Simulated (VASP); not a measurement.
# Si6H2Cl in VASP: single point with PBE+D3(BJ)

Aim: the single point of Si6H2Cl with PBE+D3(BJ).

Everything below comes from runs of VASP 6.6.1. Logs are shortened: lines on timing, memory, paths and dates and some standing lists are left out, and cuts for length are marked.

## 1. The cell of the first run

The cell holds a slab with vacuum, 36 atoms: a = 7.667 Å, b = 7.667 Å, c = 29.397 Å, α = 90.00°, β = 90.00°, γ = 90.00°.

## 2. Single point, PBE+D3(BJ)

INCAR reads:

```
SYSTEM = Si6H2Cl
PREC     = Accurate       ! precision mode
ENCUT    = 520            ! plane-wave cutoff, eV
EDIFF    = 1E-6           ! SCF threshold, eV
ISMEAR   = 0              ! smearing method
SIGMA    = 0.05           ! smearing width, eV
LREAL    = Auto         
LASPH    = .True.         ! aspherical terms in the spheres
NELM     = 60             ! most SCF steps
ALGO     = Normal         ! electronic algorithm
ISIF     = 2              ! what is computed and relaxed
LWAVE    = .False.        ! write WAVECAR
LCHARG   = .True.         ! write CHGCAR
LDIPOL   = .True.       
IDIPOL   = 3            
DIPOL    = 0.5 0.5 0.403
GGA      = PE             ! functional
IVDW     = 12             ! dispersion correction
LELF     = .True.         ! ELF
LVHAR    = .True.       
LVACPOTAV= .True.       
NBANDS   = 90             ! bands
```

KPOINTS reads:

```
Automatic mesh
0
Gamma
  2 2 1
  0 0 0
```

POSCAR reads:

```
Si6H2Cl
1.0
    7.6671877233      0.0000000000      0.0000000000
    0.0000000000      7.6671877233      0.0000000000
    0.0000000000      0.0000000000     29.3972849274
Si H Cl
24 8 4
Direct
    0.5000000000      0.2500000000      0.3004149672
    0.5000000000      0.7500000000      0.3004149672
    0.0000000000      0.2500000000      0.3004149672
    0.0000000000      0.7500000000      0.3004149672
    0.5000000000      0.5000000000      0.3465205893
    0.5000000000      0.0000000000      0.3465205893
    0.0000000000      0.5000000000      0.3465205893
    0.0000000000      0.0000000000      0.3465205893
    0.7500000000      0.5000000000      0.3926262113
    0.7500000000      0.0000000000      0.3926262113
    0.2500000000      0.5000000000      0.3926262113
    0.2500000000      0.0000000000      0.3926262113
    0.7571851402      0.7499937052      0.4365967295
    0.7573514574      0.2499864724      0.4365611610
    0.2565573512      0.7499982528      0.4408279543
    0.2565841202      0.2499926420      0.4408027144
   -0.0014015939      0.7500715203      0.4852338251
   -0.0013227440      0.2499311284      0.4852201221
    0.5148972715      0.7501830416      0.4851127095
    0.5150153124      0.2499225645      0.4850167975
    0.9152306369      0.0000399870      0.5262672416
    0.9152577403      0.4999478226      0.5262120651
    0.5979914797      0.0001388641      0.5261712164
    0.5980532620      0.4999416365      0.5259987213
    0.3114131652      0.2500041486      0.2871566700
    0.3115174754      0.7500219314      0.2871039009
    0.8104204522      0.2499739214      0.2883461610
    0.8105187713      0.7500547357      0.2882881745
    0.5906475295      0.2499751550      0.2556147404
    0.5907889495      0.7500028121      0.2556373306
    0.0874638134      0.2499834470      0.2551650892
    0.0875854913      0.7500203699      0.2551864835
    1.0055354587     -0.0005333974      0.5924137499
    1.0044263655      0.4999905917      0.5925034016
    0.5072500623      0.0017500815      0.5923713990
    0.5074217663      0.4989224002      0.5922755747
```

Potentials or basis: VASP PAW PBE potentials, release 64 (Si, H, Cl).

On the command line:

```sh
$ cat potpaw_PBE.64/Si/POTCAR potpaw_PBE.64/H/POTCAR potpaw_PBE.64/Cl/POTCAR > POTCAR
$ mpirun -np 1 vasp_std > vasp.out
```

OUTCAR:

```text
SYSTEM = Si6H2Cl
   PREC = Accurate
   ENCUT = 520
   EDIFF = 1E-6
   ISMEAR = 0
   LREAL = Auto
   LASPH = .True.
   NELM = 60
   ISIF = 2
   GGA = PE
   IVDW = 12
 IVDW          = 12

 ion  position               nearest neighbor table
   1  0.500  0.250  0.300-  29 1.49  25 1.50   5 2.35   6 2.35
   2  0.500  0.750  0.300-  30 1.49  26 1.50   5 2.35   6 2.35
   3  0.000  0.250  0.300-  31 1.49  27 1.50   7 2.35   8 2.35
   4  0.000  0.750  0.300-  32 1.49  28 1.50   7 2.35   8 2.35
   5  0.500  0.500  0.347-   9 2.35  11 2.35   1 2.35   2 2.35
   6  0.500  0.000  0.347-  10 2.35  12 2.35   1 2.35   2 2.35
[... 16 lines left out ...]
  23  0.598  0.000  0.526-  35 2.07  19 2.35  20 2.35  21 2.43
  24  0.598  0.500  0.526-  36 2.07  20 2.35  19 2.35  22 2.43
  25  0.311  0.250  0.287-   1 1.50
  26  0.312  0.750  0.287-   2 1.50
  27  0.810  0.250  0.288-   3 1.50
  28  0.811  0.750  0.288-   4 1.50
  29  0.591  0.250  0.256-   1 1.49
  30  0.591  0.750  0.256-   2 1.49
  31  0.087  0.250  0.255-   3 1.49
  32  0.088  0.750  0.255-   4 1.49
  33  0.006  0.999  0.592-  21 2.06
  34  0.004  0.500  0.593-  22 2.07
  35  0.507  0.002  0.592-  23 2.07
  36  0.507  0.499  0.592-  24 2.07

  LATTYP: Found a simple tetragonal cell.
 ALAT       =     7.6671877233
 C/A-ratio  =     3.8341678838

  Lattice vectors:

 A1 = (   7.6671877233,   0.0000000000,   0.0000000000)
 A2 = (   0.0000000000,   7.6671877233,   0.0000000000)
 A3 = (   0.0000000000,   0.0000000000,  29.3972849274)

Analysis of symmetry for initial positions (statically):
=====================================================================
 Subroutine PRICEL returns:
 Original cell was already a primitive cell.

 Routine SETGRP: Setting up the symmetry group for a
 simple tetragonal supercell.

 Subroutine GETGRP returns: Found  1 space group operations
 (whereof  1 operations were pure point group operations)
 out of a pool of 16 trial point group operations.

The static configuration has the point symmetry C_1 .

Analysis of symmetry for dynamics (positions and initial velocities):
=====================================================================
 Subroutine PRICEL returns:
 Original cell was already a primitive cell.

 Routine SETGRP: Setting up the symmetry group for a
 simple tetragonal supercell.

 Subroutine GETGRP returns: Found  1 space group operations
 (whereof  1 operations were pure point group operations)
 out of a pool of 16 trial point group operations.

The dynamic configuration has the point symmetry C_1 .

 Subroutine INISYM returns: Found  1 space group operations
 (whereof  1 operations are pure point group operations),
 and found     1 'primitive' translations

----------------------------------------------------------------------------------------

                                     Primitive cell

  volume of cell :    1728.1420

  direct lattice vectors                    reciprocal lattice vectors
     7.667187723  0.000000000  0.000000000     0.130425918  0.000000000  0.000000000
     0.000000000  7.667187723  0.000000000     0.000000000  0.130425918  0.000000000
     0.000000000  0.000000000 29.397284927     0.000000000  0.000000000  0.034016747

  length of vectors
     7.667187723  7.667187723 29.397284927     0.130425918  0.130425918  0.034016747

  position of ions in fractional coordinates (direct lattice)
     0.500000000  0.250000000  0.300414967
     0.500000000  0.750000000  0.300414967
     0.000000000  0.250000000  0.300414967
     0.000000000  0.750000000  0.300414967
     0.500000000  0.500000000  0.346520589
     0.500000000  0.000000000  0.346520589
[... 28 lines left out ...]
     0.507250062  0.001750081  0.592371399
     0.507421766  0.498922400  0.592275575

  ion indices of the primitive-cell ions
   primitive index   ion index
                 1           1
                 2           2
                 3           3
                 4           4
                 5           5
                 6           6
[... 28 lines left out ...]
                35          35
                36          36

----------------------------------------------------------------------------------------

 KPOINTS: Automatic mesh

Automatic generation of k-mesh.
 Grid dimensions read from file:
 generate k-points for:    2    2    1

 Generating k-lattice:

  Cartesian coordinates                     Fractional coordinates (reciprocal lattice)
     0.065212959  0.000000000  0.000000000     0.500000000  0.000000000  0.000000000
     0.000000000  0.065212959  0.000000000     0.000000000  0.500000000  0.000000000
     0.000000000  0.000000000  0.034016747     0.000000000  0.000000000  1.000000000

  Length of vectors
     0.065212959  0.065212959  0.034016747

  Shift w.r.t. Gamma in fractional coordinates (k-lattice)
     0.000000000  0.000000000  0.000000000

 Subroutine IBZKPT returns following result:
 ===========================================

 Found      4 irreducible k-points:

 Following reciprocal coordinates:
            Coordinates               Weight
  0.000000  0.000000  0.000000      1.000000
  0.500000  0.000000  0.000000      1.000000
  0.000000  0.500000  0.000000      1.000000
  0.500000  0.500000  0.000000      1.000000
   k-points           NKPTS =      4   k-points in BZ     NKDIM =      4   number of bands    NBANDS=     90
   number of dos      NEDOS =    301   number of ions     NIONS =     36
   total plane-waves  NPLWV = 806400
   dimension x,y,z NGX =    60 NGY =   60 NGZ =  224
   dimension x,y,z NGXF=   120 NGYF=  120 NGZF=  448
   ions per type =              24   8   4
   NGX,Y,Z   is equivalent  to a cutoff of  13.01, 13.01, 12.67 a.u.
   NGXF,Y,Z  is equivalent  to a cutoff of  26.02, 26.02, 25.34 a.u.
 SYSTEM =  Si6H2Cl
   PREC   = accura    normal or accurate (medium, high low for compatibility)
   ISTART =      0    job   : 0-new  1-cont  2-samecut
   ICHARG =      2    charge: 1-file 2-atom 10-const
   ISPIN  =      1    spin polarized calculation?
   LNONCOLLINEAR =      F non collinear calculations
   LSORBIT =      F    spin-orbit coupling
   LASPH  =      T    aspherical Exc in radial PAW
   ENCUT  =  520.0 eV  38.22 Ry    6.18 a.u.  14.26 14.26 54.66*2*pi/ulx,y,z
   NELM   =     60;   NELMIN=  2; NELMDL= -5     # of ELM steps
   EDIFF  = 0.1E-05   stopping-criterion for ELM
   LREAL  =      T    real-space projection
   EDIFFG = 0.1E-04   stopping-criterion for IOM
   NSW    =      0    number of steps for IOM
   IBRION =     -1    ionic relax: 0-MD 1-quasi-New 2-CG
   NFREE  =      0    steps in history (QN), initial steepest desc. (CG)
   ISIF   =      2    stress and relaxation
   ISYM   =      2    0-nonsym 1-usesym 2-fastsym
   POTIM  = 0.5000    time-step for ionic-motion
   TEBEG  =    0.0;   TEEND  =   0.0 temperature during run
   PSTRESS=    0.0 pullay stress
   NELECT =     132.0000    total number of electrons
   NUPDOWN=      -1.0000    fix difference up-down
   EMIN   =  10.00;   EMAX   =-10.00  energy-range for DOS
   EFERMI =   0.00;   METHOD = LEGACY
   ISMEAR =     0;   SIGMA  =   0.05  broadening in eV -4-tet -1-fermi 0-gaus
   EFERMI_NEDOS =   21; number of points for ismear=-14 and -15
   IALGO  =     38    algorithm
   IMIX   =      4    mixing-type and parameters
     AMIX     =   0.40;   BMIX     =  1.00
     AMIX_MAG =   1.60;   BMIX_MAG =  1.00
  volume/ion in A,a.u.               =      48.00       323.95
  Fermi-wavevector in a.u.,A,eV,Ry     =   0.694608  1.312618  6.564539  0.482480
  Thomas-Fermi vector in A             =   1.777149
   LORBIT       =      0    0 simple, 1 ext, 2 COOP (PROOUT), +10 PAW based schemes
   GGA     = PE    functional components
   LHFCALC =     F    Hartree Fock is set to
   AEXX    =    0.0000 exact exchange contribution
   IVDW    =    12    specifies the selected vdW correction
   LEPSILON=     F    determine dielectric tensor
   LRPA    =     F    only Hartree local field effects (RPA)
 non-spin polarized calculation
 Gauss-broadening in eV      SIGMA  =   0.05
  energy-cutoff  :      520.00
  volume of cell :     1728.14
 maximum number of plane-waves:     46560
 NGX is ok and might be reduce to    60

 dipolmoment           0.000000      0.000000     -0.097981 electrons x Angstroem

 number of electron     132.0000008 magnetization

 dipolmoment           0.000000      0.000000      0.345079 electrons x Angstroem

 Free energy of the ion-electron system (eV)
  ---------------------------------------------------
  ext. energy  EPLUGINS =         0.00000000
  ---------------------------------------------------
  free energy    TOTEN  =      -167.12862850 eV

  energy without entropy =     -167.12862850  energy(sigma->0) =     -167.12862850

 E-fermi :  -1.6129     XC(G=0):  -3.7219

 val. band max:       -1.8389283383   @ k =   0.5000   0.0000   0.0000
 cond. band min:      -0.7906356781   @ k =   0.0000   0.0000   0.0000
 fundamental gap:      1.0482926602
 Fermi energy:        -1.6129111736

 k-point     1 :       0.0000    0.0000    0.0000
  band No.  band energies     occupation
      1     -17.3832      2.00000
      2     -17.2559      2.00000
      3     -17.2192      2.00000
      4     -17.1070      2.00000
      5     -13.2394      2.00000
      6     -12.3549      2.00000
[... 70 lines left out ...]
     77       0.8281      0.00000
     78       0.8451      0.00000

 k-point     2 :       0.5000    0.0000    0.0000
  band No.  band energies     occupation
      1     -17.3451      2.00000
      2     -17.2600      2.00000
      3     -17.2206      2.00000
      4     -17.1443      2.00000
      5     -12.8912      2.00000
      6     -12.5340      2.00000
[... 70 lines left out ...]
     77       0.9210      0.00000
     78       1.0366      0.00000

 k-point     3 :       0.0000    0.5000    0.0000
  band No.  band energies     occupation
      1     -17.3252      2.00000
      2     -17.3156      2.00000
      3     -17.1695      2.00000
      4     -17.1582      2.00000
      5     -12.7091      2.00000
      6     -12.7080      2.00000
[... 70 lines left out ...]
     77       1.0507      0.00000
     78       1.0517      0.00000

 k-point     4 :       0.5000    0.5000    0.0000
  band No.  band energies     occupation
      1     -17.2879      2.00000
      2     -17.2794      2.00000
      3     -17.2091      2.00000
      4     -17.1966      2.00000
      5     -12.3529      2.00000
      6     -12.3518      2.00000
[... 70 lines left out ...]
     77       1.5802      0.00000
     78       1.5834      0.00000
 [bands above 78 left out]

------------------------ aborting loop because EDIFF is reached ----------------------------------------

 Edisp (eV)   -6.88060

 E8    (eV) :    -2.8292

  FORCE on cell =-STRESS in cart. coord.  units (eV):
  Direction    XX          YY          ZZ          XY          YZ          ZX
  --------------------------------------------------------------------------------------
  -------------------------------------------------------------------------------------
  Total       3.96053     2.76110    -2.46479     0.01230     0.00216     4.08484
  in kB       3.67185     2.55984    -2.28513     0.01141     0.00201     3.78710
  external pressure =        1.32 kB  Pullay stress =        0.00 kB

 VOLUME and BASIS-vectors are now :
 -----------------------------------------------------------------------------
  energy-cutoff  :      520.00
  volume of cell :     1728.14
      direct lattice vectors                 reciprocal lattice vectors
     7.667187723  0.000000000  0.000000000     0.130425918  0.000000000  0.000000000
     0.000000000  7.667187723  0.000000000     0.000000000  0.130425918  0.000000000
     0.000000000  0.000000000 29.397284927     0.000000000  0.000000000  0.034016747

 POSITION                                       TOTAL-FORCE (eV/Angst)
 -----------------------------------------------------------------------------------
      3.83359      1.91680      8.83138        -0.793089     -0.000622      0.241212
      3.83359      5.75039      8.83138        -0.788939      0.000727      0.241618
      0.00000      1.91680      8.83138        -0.654964     -0.001390      0.275092
      0.00000      5.75039      8.83138        -0.651282      0.001483      0.275219
      3.83359      3.83359     10.18676         0.738511     -0.000369     -0.192745
      3.83359      0.00000     10.18676         0.738363      0.000199     -0.192246
[... 28 lines left out ...]
      3.88918      0.01342     17.41411         0.009623     -0.015933     -0.001579
      3.89050      3.82533     17.41129         0.013481      0.012111     -0.020059
 -----------------------------------------------------------------------------------
    total drift:                                0.000660     -0.000191     -0.024120

  FREE ENERGIE OF THE ION-ELECTRON SYSTEM (eV)
  ---------------------------------------------------
  free  energy   TOTEN  =      -174.0092304748 eV

  energy  without entropy=     -174.0092304748  energy(sigma->0) =     -174.00923047

 vacuum level on the upper side and lower side of the slab         4.077         3.014
```

Run time: 37 min. Hardware: 1 thread of Intel Xeon 8481C, shared host; peak memory 1.6 GiB.

What came out:

```yaml
Free_energy: -174.0092 eV
Largest_force: 0.829 eV/Å
Band_gap_on_the_k_mesh: 1.05 eV
Dispersion_energy_per_atom: -0.191 eV
```

Forces in eV/Å, atoms in the order of the input:
```
Si  -0.793 -0.001  0.241
Si  -0.789  0.001  0.242
Si  -0.655 -0.001  0.275
Si  -0.651  0.001  0.275
Si   0.739  0.000 -0.193
Si   0.738  0.000 -0.192
Si   0.638  0.003 -0.210
Si   0.639 -0.002 -0.210
Si   0.022  0.002 -0.554
Si   0.025 -0.004 -0.557
Si   0.036  0.001  0.436
Si   0.035 -0.002  0.434
Si  -0.001  0.005  0.004
Si  -0.005 -0.001  0.004
Si   0.003  0.004 -0.031
Si   0.003 -0.002 -0.030
Si  -0.012 -0.003  0.020
Si  -0.010  0.003  0.024
Si   0.012 -0.004  0.021
Si   0.017 -0.002  0.016
Si   0.005 -0.007 -0.064
Si   0.004  0.005 -0.049
Si  -0.019  0.011 -0.029
Si  -0.029 -0.005  0.007
H    0.010  0.000  0.005
H    0.006  0.000  0.005
H    0.009  0.001  0.004
H    0.006 -0.001  0.005
H   -0.005  0.000  0.017
H   -0.004  0.000  0.017
H   -0.005  0.001  0.019
H   -0.003  0.000  0.017
Cl   0.005  0.005  0.036
Cl   0.004 -0.002  0.017
Cl   0.010 -0.016 -0.002
Cl   0.013  0.012 -0.020
```

Levels at points of the mesh, in eV from the valence-band top:
```tsv
k point	band 63	band 64	band 65	band 66	band 67	band 68	band 69	band 70
(0.00, 0.00, 0.00)	-0.71	-0.44	-0.36	-0.19	1.05	1.36	1.45	1.75
(0.50, 0.00, 0.00)	-0.85	-0.76	-0.26	0.00	1.30	1.79	1.99	2.02
(0.00, 0.50, 0.00)	-0.87	-0.87	-0.50	-0.50	2.00	2.00	2.15	2.16
(0.50, 0.50, 0.00)	-1.08	-1.08	-0.81	-0.81	2.06	2.06	2.13	2.14
```
